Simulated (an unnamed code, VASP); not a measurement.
**One calculation of TiPt3, two programs**

POSCAR

```
TiPt3
1.0
    3.8970000000      0.0000000000      0.0000000000
    0.0000000000      3.8970000000      0.0000000000
    0.0000000000      0.0000000000      3.8970000000
Ti Pt
1 3
Direct
    0.0000000000      0.0000000000      0.0000000000
    0.0000000000      0.5000000000      0.5000000000
    0.5000000000      0.0000000000      0.5000000000
    0.5000000000      0.5000000000      0.0000000000
```

INCAR.step1

```
SYSTEM = TiPt3
  ALGO = Normal
  EDIFF = 1E-5
  ENCUT = 470
  GGA = PE
  GGA_COMPAT = .FALSE.
  ISMEAR = -1
  LASPH = .TRUE.
  LCHARG = .FALSE.
  LREAL = .FALSE.
  LWAVE = .TRUE.
  NBANDS = 41
  NELM = 120
  PREC = Accurate
  SIGMA = 0.05
```

INCAR.step2

```
SYSTEM = TiPt3
  ALGO = Normal
  EDIFF = 1E-8
  ENCUT = 470
  GGA_COMPAT = .FALSE.
  ISIF = 2
  ISMEAR = -1
  ISTART = 1
  LASPH = .TRUE.
  LCHARG = .FALSE.
  LEFG = .TRUE.
  LMIXTAU = .TRUE.
  LREAL = .FALSE.
  LWAVE = .FALSE.
  METAGGA = R2SCAN
  NBANDS = 41
  NELM = 120
  PREC = Accurate
  SIGMA = 0.05
```

File KPOINTS:

```
k-points
0
G
  9 9 9
  0 0 0
```

Input for the unnamed code:

```yaml
crystal:
  lattice:
    - [3.897, 0.0, 0.0]
    - [0.0, 3.897, 0.0]
    - [0.0, 0.0, 3.897]
  atoms:
    - { symbol: Ti, position: [0.0, 0.0, 0.0] }
    - { symbol: Pt, position: [0.0, 0.5, 0.5] }
    - { symbol: Pt, position: [0.5, 0.0, 0.5] }
    - { symbol: Pt, position: [0.5, 0.5, 0.0] }
kpoints:
  mp_grid: { grid: [9, 9, 9] }
scf:
  occupations: { method: fermi_dirac, width: 0.05 }
hamiltonian:
  xc: r2scan
  pseudopotentials: { kind: paw }
output:
  forces: true
  stress: true
  populations: true
  efg: { quadrupole_moments_barn: { Ti: 0.247 }, contact_densities: true }
  write_density: true
  write_potential: true
  elf: true
  volumetric_format: npy
```

Alike in both runs: task electric field gradients; functional r2SCAN; k mesh 9 × 9 × 9; occupations fermi-dirac, width 0.05 eV; no spin polarisation.

|  | VASP | unnamed code |
| --- | --- | --- |
| version | VASP 6.6.1 | unnamed code |
| potentials or method | VASP PAW PBE potentials, release 64 (Ti_sv, Pt_sv_GW) | plane-wave PAW, scalar-relativistic |
| plane-wave cutoff (eV) | 470 | 500 |
| valence electrons in the cell | 66 | 66 |

The unnamed code gave:

```
size of Vzz on the site where it differs most (V/Å²) : 83.1
```

What did VASP give for the same quantities?

Size of Vzz on the site where it differs most (V/Å²): 95.9.

VASP's potentials were made for PBE, not for r2SCAN.

Neither program's run includes spin-orbit coupling.

Cost of the runs:

- unnamed code: 17 s of wall time on 1 thread of an Arm Neoverse V1, started by `dft run input.yaml --threads 1 --pin off --max-ram 3072MiB --backend cpu --events-out ev --progress --plain --runs-dir out`.

Each time is that of a single run on a shared host, so it is rough. A run may also have computed things that aren't shown. The unnamed code was a development build.
